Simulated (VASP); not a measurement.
# BN in VASP: settings compared, part 2 of 2

VASP 6.6.1. Earlier steps stand in the parts before.

### 3 Single point, r2SCAN

Input file POSCAR:

```
BN
1.0
    2.6037820000      0.0000000000      0.0000000000
   -1.3018910000      2.2549420000      0.0000000000
    0.0000000000      0.0000000000     15.0000000000
B N
1 1
Direct
    0.3333330000      0.6666670000      0.5000000000
    0.6666670000      0.3333330000      0.5000000000
```

Input file INCAR.step1:

```
SYSTEM = BN
PREC = Accurate ; ENCUT = 580
ISMEAR = -1 ; SIGMA = 0.05
LREAL = .FALSE. ; LASPH = .TRUE.
NELM = 120 ; NBANDS = 11
GGA = PE ; ALGO = Normal
EDIFF = 1E-5 ; LWAVE = .TRUE.
LCHARG = .FALSE. ; GGA_COMPAT = .FALSE.
NELMDL = -8
```

Input file INCAR.step2:

```
SYSTEM = BN
PREC = Accurate ; ENCUT = 580
EDIFF = 1E-6 ; ISMEAR = -1
SIGMA = 0.05 ; LREAL = .FALSE.
LASPH = .TRUE. ; NELM = 120
ALGO = Normal ; ISIF = 2
LWAVE = .FALSE. ; LCHARG = .FALSE.
METAGGA = R2SCAN ; LMIXTAU = .TRUE.
NBANDS = 11 ; ISTART = 1
GGA_COMPAT = .FALSE.
```

Input file KPOINTS:

```
Automatic mesh
0
G
  6 6 1
  0 0 0
```

Potentials or basis: VASP PAW PBE potentials, release 64 (B, N).

Launch:

```bash
cat potpaw_PBE.64/B/POTCAR potpaw_PBE.64/N/POTCAR > POTCAR
cp INCAR.step1 INCAR
mpirun -np 1 vasp_std > vasp.out
cp INCAR.step2 INCAR
mpirun -np 1 vasp_std > vasp.out
```

OUTCAR:

```text
SYSTEM = BN
   PREC = Accurate
   ENCUT = 580
   EDIFF = 1E-6
   ISMEAR = -1
   LREAL = .FALSE.
   LASPH = .TRUE.
   NELM = 120
   ISIF = 2
   METAGGA = R2SCAN
   ISTART = 1

 ion  position               nearest neighbor table
   1  0.333  0.667  0.500-   2 1.50   2 1.50   2 1.50
   2  0.667  0.333  0.500-   1 1.50   1 1.50   1 1.50

  LATTYP: Found a hexagonal cell.
 ALAT       =     2.6037820000
 C/A-ratio  =     5.7608509468

  Lattice vectors:

 A1 = (   2.6037820000,   0.0000000000,   0.0000000000)
 A2 = (  -1.3018910000,   2.2549420000,   0.0000000000)
 A3 = (   0.0000000000,   0.0000000000,  15.0000000000)

Analysis of symmetry for initial positions (statically):
=====================================================================
 Subroutine PRICEL returns:
 Original cell was already a primitive cell.

 Routine SETGRP: Setting up the symmetry group for a
 hexagonal supercell.

 Subroutine GETGRP returns: Found 12 space group operations
 (whereof 12 operations were pure point group operations)
 out of a pool of 24 trial point group operations.

The static configuration has the point symmetry D_3h.

Analysis of symmetry for dynamics (positions and initial velocities):
=====================================================================
 Subroutine PRICEL returns:
 Original cell was already a primitive cell.

 Routine SETGRP: Setting up the symmetry group for a
 hexagonal supercell.

 Subroutine GETGRP returns: Found 12 space group operations
 (whereof 12 operations were pure point group operations)
 out of a pool of 24 trial point group operations.

The dynamic configuration has the point symmetry D_3h.

 Subroutine INISYM returns: Found 12 space group operations
 (whereof 12 operations are pure point group operations),
 and found     1 'primitive' translations

[... 100 lines left out ...]
   LORBIT       =      0    0 simple, 1 ext, 2 COOP (PROOUT), +10 PAW based schemes
   METAGGA = R2SCAN    functional components
   LHFCALC =     F    Hartree Fock is set to
   AEXX    =    0.0000 exact exchange contribution
   IVDW    =     0    specifies the selected vdW correction
   LEPSILON=     F    determine dielectric tensor
   LRPA    =     F    only Hartree local field effects (RPA)
 non-spin polarized calculation
  energy-cutoff  :      580.00
  volume of cell :       88.07
 maximum number of plane-waves:      2817
   NGX = 11   NGY = 11   NGZ = 59

 number of electron       8.0000001 magnetization

 Free energy of the ion-electron system (eV)
  ---------------------------------------------------
  ext. energy  EPLUGINS =         0.00000000
  ---------------------------------------------------
  free energy    TOTEN  =       -19.07484272 eV

  energy without entropy =      -19.07484272  energy(sigma->0) =      -19.07484272

 E-fermi :  -3.3645     XC(G=0):  -2.7243

 val. band max:       -4.4657533081   @ k =   0.3333   0.3333   0.0000
 cond. band min:       0.6204084677   @ k =   0.3333   0.3333   0.0000
 fundamental gap:      5.0861617758
 Fermi energy:        -3.3645051231

 k-point     1 :       0.0000    0.0000    0.0000
  band No.  band energies     occupation
      1     -22.4363      2.00000
      2      -9.2651      2.00000
      3      -5.9358      2.00000
      4      -5.9357      2.00000
      5       0.8666      0.00000
      6       1.9263      0.00000
      7       2.1838      0.00000
      8       4.1399      0.00000
      9       4.5947      0.00000
     10       6.9210      0.00000
     11       6.9211      0.00000
[... 71 lines left out ...]
 k-point     7 :       0.3333    0.3333    0.0000
  band No.  band energies     occupation
      1     -19.1065      2.00000
      2     -11.9668      2.00000
      3     -11.7927      2.00000
      4      -4.4658      2.00000
      5       0.6204      0.00000
      6       8.2387      0.00000
      7       8.7523      0.00000
      8      10.2404      0.00000
      9      10.8764      0.00000
     10      11.6342      0.00000
     11      11.7013      0.00000

------------------------ aborting loop because EDIFF is reached ----------------------------------------

  FORCE on cell =-STRESS in cart. coord.  units (eV):
  Direction    XX          YY          ZZ          XY          YZ          ZX
  --------------------------------------------------------------------------------------
  -------------------------------------------------------------------------------------
  Total       -4.5514246     -4.5514272     -0.0142849      0.0000000      0.0000000      0.0000000
  in kB      -82.7993029    -82.7993501     -0.2598700      0.0000000      0.0000000      0.0000000
  external PRESSURE =     -55.2861743 kB  Pullay stress =       0.0000000 kB

 VOLUME and BASIS-vectors are now :
 -----------------------------------------------------------------------------
  energy-cutoff  :      580.00
  volume of cell :       88.07
      direct lattice vectors                 reciprocal lattice vectors
     2.603782000  0.000000000  0.000000000     0.384056730  0.221735193  0.000000000
    -1.301891000  2.254942000  0.000000000     0.000000000  0.443470386  0.000000000
     0.000000000  0.000000000 15.000000000     0.000000000  0.000000000  0.066666667

 POSITION                                       TOTAL-FORCE (eV/Angst)
 -----------------------------------------------------------------------------------
     -0.00000      1.50330      7.50000         0.000000      0.000000      0.000000
      1.30189      0.75165      7.50000         0.000000     -0.000000      0.000000
 -----------------------------------------------------------------------------------
    total drift:                               -0.000846      0.000473     -0.000000

  FREE ENERGIE OF THE ION-ELECTRON SYSTEM (eV)
  ---------------------------------------------------
  free  energy   TOTEN  =       -19.0748427173 eV

  energy  without entropy=      -19.0748427172  energy(sigma->0) =      -19.07484272
```

OUTCAR.step1:

```text
SYSTEM = BN
   PREC = Accurate
   ENCUT = 580
   ISMEAR = -1
   LREAL = .FALSE.
   LASPH = .TRUE.
[... 300 lines left out ...]
     -0.00000      1.50330      7.50000         0.000000      0.000000      0.000000
      1.30189      0.75165      7.50000        -0.000000     -0.000000      0.000000
 -----------------------------------------------------------------------------------
    total drift:                               -0.000841      0.000471      0.000000

  FREE ENERGIE OF THE ION-ELECTRON SYSTEM (eV)
  ---------------------------------------------------
  free  energy   TOTEN  =       -17.4579610622 eV

  energy  without entropy=      -17.4579610621  energy(sigma->0) =      -17.45796106
```

Run time: 50 s. Hardware: 1 thread of AMD EPYC 7R43 (Zen 3), shared host; peak memory 0.18 GiB.

What came out:

```yaml
Free_energy: -19.0748 eV
Band_gap_on_the_k_mesh: 5.09 eV, direct
```

Levels at points of the mesh, in eV from the valence-band top:
| k point | band 1 | band 2 | band 3 | band 4 | band 5 | band 6 | band 7 | band 8 |
| --- | --- | --- | --- | --- | --- | --- | --- | --- |
| (0.00, 0.00, 0.00) | -17.97 | -4.80 | -1.47 | -1.47 | 5.33 | 6.39 | 6.65 | 8.61 |
| (0.50, 0.00, 0.00) | -15.14 | -8.77 | -4.08 | -0.80 | 5.20 | 9.28 | 12.70 | 13.12 |

Caveat: the k points lie up to 0.46 Å⁻¹ apart; the PAW data sets were made with another functional, which shifts forces and pressure a little.
